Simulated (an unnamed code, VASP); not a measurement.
One calculation of TiS2, two programs

```
CELL_PARAMETERS angstrom
3.42574 0.00000 0.00000
-1.71287 2.96678 0.00000
0.00000 0.00000 18.05176
ATOMIC_POSITIONS crystal
Ti 0.33333 0.66667 0.49979
Ti 0.33333 0.66667 0.83708
Ti 0.33333 0.66667 0.16314
S 0.66667 0.33333 0.57746
S 0.66667 0.33333 0.91468
S 0.66667 0.33333 0.24088
S 0.00000 0.00000 0.75928
S 0.00000 0.00000 0.08559
S 0.00000 0.00000 0.42209
```

Alike in both runs: task relaxation of cell and atoms; functional PBE; dispersion D3(BJ); k mesh 12 × 12 × 2; occupations gaussian, width 0.01 eV; no spin polarisation.

```csv
,VASP,unnamed code
version,VASP 6.6.1,unnamed code
potentials or method,"VASP PAW PBE potentials, release 64 (Ti_sv, S), cutoff 500 eV","scalar-relativistic, plane waves, PAW"
valence electrons in the cell,72,72
```

VASP gave:

| Item | Value |
| --- | --- |
| gap on the k mesh at the Fermi level, each at its own relaxed structure (eV) | none |
| relaxed volume (Å³/atom) | 17.98 |
| relaxed cell length with the largest relative difference (Å) | 16.566 |

**Question.** What did the unnamed code give for the same quantities?

**Answer.** gap on the k mesh at the Fermi level, each at its own relaxed structure (eV): none; relaxed volume (Å³/atom): 17.96; relaxed cell length with the largest relative difference (Å): 16.544.

A gap of «none» marks a metal or a gap that the smearing closes.

Cost of the runs:

- unnamed code: 27 s of wall time on 8 threads (processor not recorded), started by `dft run input.yaml --threads 8 --pin off --max-ram 22528MiB --backend cpu --events-out ev --progress --plain --runs-dir out`.

Each run was timed once on a host shared with other jobs, which can slow it. The unnamed code's time covers its whole relaxation, of 7 steps. The unnamed code was a development build. These times show the scale of the cost.
